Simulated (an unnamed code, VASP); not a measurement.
One calculation of InGaTe3, two programs

The input INCAR:

```
SYSTEM = InGaTe3
ALGO     = Normal         ! electronic algorithm
EDIFF    = 1E-7           ! SCF threshold, eV
EDIFFG   = -0.04          ! ionic threshold
ENCUT    = 600            ! plane-wave cutoff, eV
GGA      = PE             ! functional
IBRION   = 2              ! ionic algorithm
ISIF     = 3              ! what is computed and relaxed
ISMEAR   = 0              ! smearing method
LASPH    = .True.         ! aspherical terms in the spheres
LCHARG   = .False.        ! write CHGCAR
LREAL    = .False.        ! projectors in reciprocal space
LWAVE    = .False.        ! write WAVECAR
NELM     = 80             ! most SCF steps
NSW      = 90             ! ionic steps
PREC     = Accurate       ! precision mode
SIGMA    = 0.1            ! smearing width, eV
```

Contents of KPOINTS:

```
k-points
0
Gamma
  3 3 3
  0 0 0
```

File POSCAR:

```
InGaTe3
1.0
    3.3098073600      1.9109181700      4.5355839600
   -3.3098073600      1.9109181700      4.5355839600
    0.0000000000     -3.8218363500      4.5355839600
In Ga Te
1 1 3
Direct
    0.5000000000      0.5000000000      0.5000000000
    0.0000000000      0.0000000000      0.0000000000
    0.5000000000      0.5000000000      0.0000000000
    0.0000000000      0.5000000000      0.5000000000
    0.5000000000      0.0000000000      0.5000000000
```

Input for the unnamed code:

```yaml
crystal:
  lattice:
    - [3.30980736, 1.91091817, 4.53558396]
    - [-3.30980736, 1.91091817, 4.53558396]
    - [0.0, -3.82183635, 4.53558396]
  atoms:
    - { symbol: In, position: [0.5, 0.5, 0.5] }
    - { symbol: Ga, position: [0.0, 0.0, 0.0] }
    - { symbol: Te, position: [0.5, 0.5, 0.0] }
    - { symbol: Te, position: [0.0, 0.5, 0.5] }
    - { symbol: Te, position: [0.5, 0.0, 0.5] }
basis:
  ecutwfc: 420
kpoints:
  mp_grid: { grid: [3, 3, 3] }
hamiltonian:
  xc: pbe
scf:
  occupations: { method: gaussian, width: 0.1 }
  lower_state_search: "off"
output:
  forces: true
  stress: true
  eigenvalues: true
relax:
  adjacent_minimum: "off"
  f_tol: 0.04
  max_steps: 70
  cell: { stress_tol: 0.4 }
```

Alike in both runs: task relaxation of cell and atoms; functional PBE; k mesh 3 × 3 × 3; occupations gaussian, width 0.1 eV; no spin polarisation.

|  | VASP | unnamed code |
| --- | --- | --- |
| version | VASP 6.6.1 | unnamed code |
| potentials or method | VASP PAW PBE potentials, release 64 (In_d, Ga_d, Te) | scalar-relativistic, plane waves, PAW |
| plane-wave cutoff (eV) | 600 | 420 |
| valence electrons in the cell | 44 | 74 |

|  | VASP | unnamed code | unnamed code less VASP |
| --- | --- | --- | --- |
| gap on the k mesh at the Fermi level, each at its own relaxed structure (eV) | none | none | - |
| relaxed volume (Å³/atom) | 37.49 | 37.71 | +0.215 |
| relaxed length of the cell vector where the two differ most in proportion (Å) | 6.031 | 6.065 | +0.0337 |

A gap of «none» marks a metal or a gap that the smearing closes. VASP's potentials hold 44 valence electrons a cell and the unnamed code's 74, so a difference there can come from the potentials and not from the codes.

The k mesh is coarse, so the values compare programs but aren't converged. Spin-orbit coupling is off throughout.

Time and hardware:

|  | unnamed code | VASP |
| --- | --- | --- |
| wall time | 6.6 s | not given |
| run on | 1 thread | 1 core |
| processor | AMD EPYC 9R45 (Zen 5) | Intel Xeon 6975P-C (Granite Rapids) |
| launch command | `dft run input.yaml --threads 1 --pin off --max-ram 2560MiB --backend cpu --events-out ev --progress --plain --runs-dir out` | `mpirun -np 1 vasp_std > vasp.out` |

Each time is that of a single run on a host shared with other jobs, which can slow it. The unnamed code's time covers its whole relaxation, of 4 steps. The unnamed code was a development build. These times show the scale of the cost.
